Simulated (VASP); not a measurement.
# Os (P6_3/mmc) in VASP: a series of runs

The runs below take Os through single point, with revPBE.

Program: VASP 6.6.1. These are calculated values, not measurements. Logs are shortened: lines on timing, memory, paths and dates and some standing lists are left out, and cuts for length are marked.

## 1. The cell of the first run

Symmetry: P6_3/mmc, No. 194, hexagonal system. The conventional cell has a = 2.799 Å, b = 2.799 Å, c = 4.410 Å, α = 90.00°, β = 90.00°, γ = 120.00°. Os (site symmetry -6m2) has 12 Os at 2.73 to 2.80 Å within 3.6 Å.

## 2. Single point, revPBE (14.96 Å³/atom)

Input file INCAR:

```
PREC = Accurate
ENCUT = 520
EDIFF = 1E-6
ISMEAR = -1
SIGMA = 0.1
LREAL = F
LASPH = T
NELM = 80
ALGO = Normal
ISIF = 2
LWAVE = F
LCHARG = F
GGA = RE
NBANDS = 15
```

Input file KPOINTS:

```
regular mesh
0
Gamma
  21 21 12
```

Input file POSCAR:

```
Os
1.0
    2.7990484858      0.0000000000      0.0000000000
   -1.3995242429      2.4240470952      0.0000000000
    0.0000000000      0.0000000000      4.4101263861
Os
2
Direct
    0.3333333333      0.6666666667      0.2500000000
    0.6666666667      0.3333333333      0.7500000000
```

Potentials or basis: VASP PAW PBE potentials, release 64 (Os).

Run with:

```sh
cat potpaw_PBE.64/Os/POTCAR > POTCAR
mpirun -np 1 vasp_std > vasp.out
```

OUTCAR:

```text
PREC = Accurate
   ENCUT = 520
   EDIFF = 1E-6
   ISMEAR = -1
   LREAL = F
   LASPH = T
   NELM = 80
   ISIF = 2
   GGA = RE

 ion  position               nearest neighbor table
   1  0.333  0.667  0.250-   2 2.73   2 2.73   2 2.73   2 2.73   2 2.73   2 2.73
   2  0.667  0.333  0.750-   1 2.73   1 2.73   1 2.73   1 2.73   1 2.73   1 2.73

  LATTYP: Found a hexagonal cell.
 ALAT       =     2.7990484858
 C/A-ratio  =     1.5755805619

  Lattice vectors:

 A1 = (   2.7990484858,   0.0000000000,   0.0000000000)
 A2 = (  -1.3995242429,   2.4240470952,   0.0000000000)
 A3 = (   0.0000000000,   0.0000000000,   4.4101263861)

Analysis of symmetry for initial positions (statically):
=====================================================================
 Subroutine PRICEL returns:
 Original cell was already a primitive cell.

 Routine SETGRP: Setting up the symmetry group for a
 hexagonal supercell.

 Subroutine GETGRP returns: Found 24 space group operations
 (whereof 12 operations were pure point group operations)
 out of a pool of 24 trial point group operations.

The static configuration has the point symmetry D_3d.
 The point group associated with its full space group is D_6h.

Analysis of symmetry for dynamics (positions and initial velocities):
=====================================================================
 Subroutine PRICEL returns:
 Original cell was already a primitive cell.

 Routine SETGRP: Setting up the symmetry group for a
 hexagonal supercell.

 Subroutine GETGRP returns: Found 24 space group operations
 (whereof 12 operations were pure point group operations)
 out of a pool of 24 trial point group operations.

The dynamic configuration has the point symmetry D_3d.
 The point group associated with its full space group is D_6h.

 Subroutine INISYM returns: Found 24 space group operations
 (whereof 12 operations are pure point group operations),
 and found     1 'primitive' translations

----------------------------------------------------------------------------------------

                                     Primitive cell

  volume of cell :      29.9228

  direct lattice vectors                    reciprocal lattice vectors
     2.799048486  0.000000000  0.000000000     0.357264265  0.206266620  0.000000000
    -1.399524243  2.424047095  0.000000000     0.000000000  0.412533239  0.000000000
     0.000000000  0.000000000  4.410126386     0.000000000  0.000000000  0.226750871

  length of vectors
     2.799048486  2.799048486  4.410126386     0.412533239  0.412533239  0.226750871

  position of ions in fractional coordinates (direct lattice)
     0.333333333  0.666666667  0.250000000
     0.666666667  0.333333333  0.750000000

  ion indices of the primitive-cell ions
   primitive index   ion index
                 1           1
                 2           2

----------------------------------------------------------------------------------------

 KPOINTS: regular mesh

Automatic generation of k-mesh.
 Grid dimensions read from file:
 generate k-points for:   21   21   12

 Generating k-lattice:

  Cartesian coordinates                     Fractional coordinates (reciprocal lattice)
     0.017012584  0.009822220  0.000000000     0.047619048  0.000000000  0.000000000
     0.000000000  0.019644440  0.000000000     0.000000000  0.047619048  0.000000000
     0.000000000  0.000000000  0.018895906     0.000000000  0.000000000  0.083333333

  Length of vectors
     0.019644440  0.019644440  0.018895906

  Shift w.r.t. Gamma in fractional coordinates (k-lattice)
     0.000000000  0.000000000  0.000000000

 Subroutine IBZKPT returns following result:
 ===========================================

 Found    336 irreducible k-points:

 Following reciprocal coordinates:
            Coordinates               Weight
  0.000000  0.000000  0.000000      1.000000
  0.047619  0.000000  0.000000      6.000000
  0.095238  0.000000  0.000000      6.000000
  0.142857  0.000000  0.000000      6.000000
  0.190476  0.000000  0.000000      6.000000
  0.238095  0.000000  0.000000      6.000000
[... 16 lines left out ...]
  0.142857  0.095238  0.000000     12.000000
  0.190476  0.095238  0.000000     12.000000
 [... further k-points ...]
   k-points           NKPTS =    336   k-points in BZ     NKDIM =    336   number of bands    NBANDS=     15
   number of dos      NEDOS =    301   number of ions     NIONS =      2
   total plane-waves  NPLWV =  20736
   dimension x,y,z NGX =    24 NGY =   24 NGZ =   36
   dimension x,y,z NGXF=    48 NGYF=   48 NGZF=   72
   ions per type =               2
   NGX,Y,Z   is equivalent  to a cutoff of  14.25, 14.25, 13.57 a.u.
   NGXF,Y,Z  is equivalent  to a cutoff of  28.51, 28.51, 27.14 a.u.
 SYSTEM =  unknown system
   PREC   = accura    normal or accurate (medium, high low for compatibility)
   ISTART =      0    job   : 0-new  1-cont  2-samecut
   ICHARG =      2    charge: 1-file 2-atom 10-const
   ISPIN  =      1    spin polarized calculation?
   LNONCOLLINEAR =      F non collinear calculations
   LSORBIT =      F    spin-orbit coupling
   LASPH  =      T    aspherical Exc in radial PAW
   ENCUT  =  520.0 eV  38.22 Ry    6.18 a.u.   5.20  5.20  8.20*2*pi/ulx,y,z
   NELM   =     80;   NELMIN=  2; NELMDL= -5     # of ELM steps
   EDIFF  = 0.1E-05   stopping-criterion for ELM
   LREAL  =      F    real-space projection
   EDIFFG = 0.1E-04   stopping-criterion for IOM
   NSW    =      0    number of steps for IOM
   IBRION =     -1    ionic relax: 0-MD 1-quasi-New 2-CG
   NFREE  =      0    steps in history (QN), initial steepest desc. (CG)
   ISIF   =      2    stress and relaxation
   ISYM   =      2    0-nonsym 1-usesym 2-fastsym
   POTIM  = 0.5000    time-step for ionic-motion
   TEBEG  =    0.0;   TEEND  =   0.0 temperature during run
   PSTRESS=    0.0 pullay stress
   NELECT =      16.0000    total number of electrons
   NUPDOWN=      -1.0000    fix difference up-down
   EMIN   =  10.00;   EMAX   =-10.00  energy-range for DOS
   EFERMI =   0.00;   METHOD = LEGACY
   ISMEAR =    -1;   SIGMA  =   0.10  broadening in eV -4-tet -1-fermi 0-gaus
   EFERMI_NEDOS =   21; number of points for ismear=-14 and -15
   IALGO  =     38    algorithm
   IMIX   =      4    mixing-type and parameters
     AMIX     =   0.40;   BMIX     =  1.00
     AMIX_MAG =   1.60;   BMIX_MAG =  1.00
  volume/ion in A,a.u.               =      14.96       100.96
  Fermi-wavevector in a.u.,A,eV,Ry     =   1.328762  2.510997 24.022575  1.765609
  Thomas-Fermi vector in A             =   2.457976
   LORBIT       =      0    0 simple, 1 ext, 2 COOP (PROOUT), +10 PAW based schemes
   GGA     = RE    functional components
   LHFCALC =     F    Hartree Fock is set to
   AEXX    =    0.0000 exact exchange contribution
   IVDW    =     0    specifies the selected vdW correction
   LEPSILON=     F    determine dielectric tensor
   LRPA    =     F    only Hartree local field effects (RPA)
 non-spin polarized calculation
  energy-cutoff  :      520.00
  volume of cell :       29.92
 maximum number of plane-waves:       821
 NGX is ok and might be reduce to    24

 number of electron      15.9999999 magnetization

 Free energy of the ion-electron system (eV)
  ---------------------------------------------------
  ext. energy  EPLUGINS =         0.00000000
  ---------------------------------------------------
  free energy    TOTEN  =       -21.43004280 eV

  energy without entropy =      -21.38438785  energy(sigma->0) =      -21.40721532

 E-fermi :   8.5442     XC(G=0): -13.6490

 val. band max:        8.5404517597   @ k =   0.1905   0.0952   0.0833
 cond. band min:       8.5475763508   @ k =   0.2381   0.0476   0.0833
 fundamental gap:      0.0071245912
 Fermi energy:         8.5441823135

 k-point     1 :       0.0000    0.0000    0.0000
  band No.  band energies     occupation
      1      -1.7977      2.00000
      2       1.3689      2.00000
      3       5.7660      2.00000
      4       5.7660      2.00000
      5       6.0217      2.00000
      6       6.5237      2.00000
      7       6.5237      2.00000
      8       7.0830      2.00000
      9       7.0830      2.00000
     10       8.5934      0.75857
     11      10.0420      0.00000
     12      10.0420      0.00000
     13      16.8654      0.00000
     14      22.5375      0.00000
     15      25.2099      0.00000

 k-point     2 :       0.0476    0.0000    0.0000
  band No.  band energies     occupation
      1      -1.7123      2.00000
      2       1.4445      2.00000
      3       5.5617      2.00000
      4       5.8396      2.00000
      5       6.2038      2.00000
      6       6.4732      2.00000
      7       6.5919      2.00000
      8       6.9892      2.00000
      9       7.0236      2.00000
     10       8.1279      1.96935
     11      10.0826      0.00000
     12      10.6285      0.00000
     13      16.8568      0.00000
     14      22.7075      0.00000
     15      25.3198      0.00000

 k-point     3 :       0.0952    0.0000    0.0000
  band No.  band energies     occupation
      1      -1.4607      2.00000
      2       1.6615      2.00000
      3       5.2413      2.00000
      4       6.0579      2.00000
      5       6.3086      2.00000
      6       6.5039      2.00000
      7       6.6162      2.00000
      8       6.7942      2.00000
      9       6.8608      2.00000
     10       7.5414      1.99991
     11      10.1902      0.00000
     12      11.6734      0.00000
     13      16.8242      0.00000
     14      23.1762      0.00000
     15      25.6218      0.00000

 k-point     4 :       0.1429    0.0000    0.0000
  band No.  band energies     occupation
      1      -1.0578      2.00000
      2       1.9837      2.00000
      3       4.9098      2.00000
      4       5.9424      2.00000
      5       6.1126      2.00000
      6       6.4146      2.00000
      7       6.6300      2.00000
      8       6.8288      2.00000
      9       7.1231      2.00000
     10       7.2160      2.00000
     11      10.3339      0.00000
     12      12.8249      0.00000
     13      16.7542      0.00000
     14      23.7352      0.00000
     15      25.9460      0.00000
[... 307 lines left out ...]
 k-point    22 :       0.0952    0.0952    0.0000
  band No.  band energies     occupation
      1      -0.8221      2.00000
      2       2.1731      2.00000
      3       4.7107      2.00000
      4       5.6761      2.00000
      5       6.0475      2.00000
      6       6.3085      2.00000
      7       6.6694      2.00000
      8       6.8529      2.00000
      9       7.2492      2.00000
     10       7.4221      1.99997
     11      10.3623      0.00000
     12      13.3973      0.00000
     13      16.7106      0.00000
     14      23.9629      0.00000
     15      25.7028      0.00000

 k-point    23 :       0.1429    0.0952    0.0000
  band No.  band energies     occupation
      1      -0.3036      2.00000
      2       2.5254      2.00000
      3       4.4176      2.00000
      4       5.0288      2.00000
      5       5.8886      2.00000
      6       6.0326      2.00000
      7       7.1036      2.00000
      8       7.1304      2.00000
      9       7.1940      2.00000
     10       7.9439      1.99507
     11      10.4649      0.00000
     12      14.4915      0.00000
     13      16.6061      0.00000
     14      23.5787      0.00000
     15      24.4240      0.00000

 k-point    24 :       0.1905    0.0952    0.0000
  band No.  band energies     occupation
      1       0.2998      2.00000
      2       2.7908      2.00000
      3       4.2501      2.00000
      4       4.4077      2.00000
      5       5.7949      2.00000
      6       5.7995      2.00000
      7       6.9177      2.00000
      8       7.5050      1.99994
      9       7.8200      1.99857
     10       8.5664      0.88947
     11      10.5643      0.00000
     12      15.6342      0.00000
     13      16.4926      0.00000
     14      22.0717      0.00000
     15      23.4054      0.00000

 [... further k-points ...]
[... 5 lines left out ...]
  --------------------------------------------------------------------------------------
  -------------------------------------------------------------------------------------
  Total       -2.6520671     -2.6520671     -2.7143051     -0.0000000      0.0000000      0.0000000
  in kB     -142.0013865   -142.0013865   -145.3338374     -0.0000000      0.0000000      0.0000000
  external PRESSURE =    -143.1122034 kB  Pullay stress =       0.0000000 kB

 VOLUME and BASIS-vectors are now :
 -----------------------------------------------------------------------------
  energy-cutoff  :      520.00
  volume of cell :       29.92
      direct lattice vectors                 reciprocal lattice vectors
     2.799048486  0.000000000  0.000000000     0.357264265  0.206266620  0.000000000
    -1.399524243  2.424047095  0.000000000     0.000000000  0.412533239  0.000000000
     0.000000000  0.000000000  4.410126386     0.000000000  0.000000000  0.226750871

 POSITION                                       TOTAL-FORCE (eV/Angst)
 -----------------------------------------------------------------------------------
     -0.00000      1.61603      1.10253        -0.000000      0.000000      0.000000
      1.39952      0.80802      3.30759         0.000000     -0.000000      0.000000
 -----------------------------------------------------------------------------------
    total drift:                               -0.000000      0.000000     -0.000000

  FREE ENERGIE OF THE ION-ELECTRON SYSTEM (eV)
  ---------------------------------------------------
  free  energy   TOTEN  =       -21.4300427968 eV

  energy  without entropy=      -21.3843878508  energy(sigma->0) =      -21.40721532
```

Run time: 47 s. Hardware: 1 thread of Intel Xeon 6975P-C (Granite Rapids), shared host; peak memory 0.25 GiB.

What came out:

```
Free energy            : -21.4300 eV
Pressure               : -14.3 GPa
Band gap on the k mesh : zero (bands 8 and 9 overlap by 3.48 eV)
```

Stress tensor (GPa, compression positive):
```
-14.20   0.00   0.00
  0.00 -14.20   0.00
  0.00   0.00 -14.53
```

Caveat: the cell stands under tension; the PAW data sets were made with another functional, which shifts forces and pressure a little; spin-orbit coupling is left out, which moves the levels of the heavy elements.

## 3. Single point, revPBE (15.54 Å³/atom)

This run uses another cell than the first one, of 15.54 Å³/atom.

Input file INCAR:

```
SYSTEM = Os
PREC = Accurate ; ENCUT = 520
EDIFF = 1E-6 ; ISMEAR = -1
SIGMA = 0.1 ; LREAL = .False.
LASPH = .True. ; NELM = 100
ALGO = Normal ; ISIF = 2
LWAVE = .False. ; LCHARG = .True.
GGA = RE ; LELF = .True.
LVHAR = .True. ; NBANDS = 15
```

Input file KPOINTS:

```
Automatic mesh
0
Gamma
  21 21 12
  0 0 0
```

Input file POSCAR:

```
Os
1.0
    2.8344832410      0.0000000000      0.0000000000
   -1.4172416205      2.4547344933      0.0000000000
    0.0000000000      0.0000000000      4.4659566976
Os
2
Direct
    0.3333333333      0.6666666667      0.2500000000
    0.6666666667      0.3333333333      0.7500000000
```

Potentials or basis: VASP PAW PBE potentials, release 64 (Os).

Run with:

```sh
cat potpaw_PBE.64/Os/POTCAR > POTCAR
mpirun -np 1 vasp_std > vasp.out
```

Wall time 50 s (1 thread of Intel Xeon 6975P-C (Granite Rapids), shared host); peak memory 0.25 GiB.

It converged, with:

| Item | Value |
| --- | --- |
| Free energy | -21.2874 eV |
| Pressure | -25.3 GPa |
| Band gap on the k mesh | zero (bands 8 and 9 overlap by 3.27 eV) |

Stress tensor (GPa, compression positive):
```
-24.88   0.00   0.00
  0.00 -24.88   0.00
  0.00   0.00 -26.06
```

Levels at points of the mesh, in eV from the Fermi level:
| k point | band 4 | band 5 | band 6 | band 7 | band 8 | band 9 | band 10 | band 11 | band 12 | band 13 |
| --- | --- | --- | --- | --- | --- | --- | --- | --- | --- | --- |
| (0.00, 0.00, 0.00) | -2.62 | -2.38 | -1.91 | -1.91 | -1.38 | -1.38 | 0.07 | 1.41 | 1.41 | 7.91 |
| (0.00, 0.00, 0.50) | -3.10 | -2.80 | -2.80 | -2.80 | -2.80 | 0.71 | 0.71 | 0.71 | 0.71 | 13.62 |

Caveat: the cell stands under tension; the PAW data sets were made with another functional, which shifts forces and pressure a little; spin-orbit coupling is left out, which moves the levels of the heavy elements.
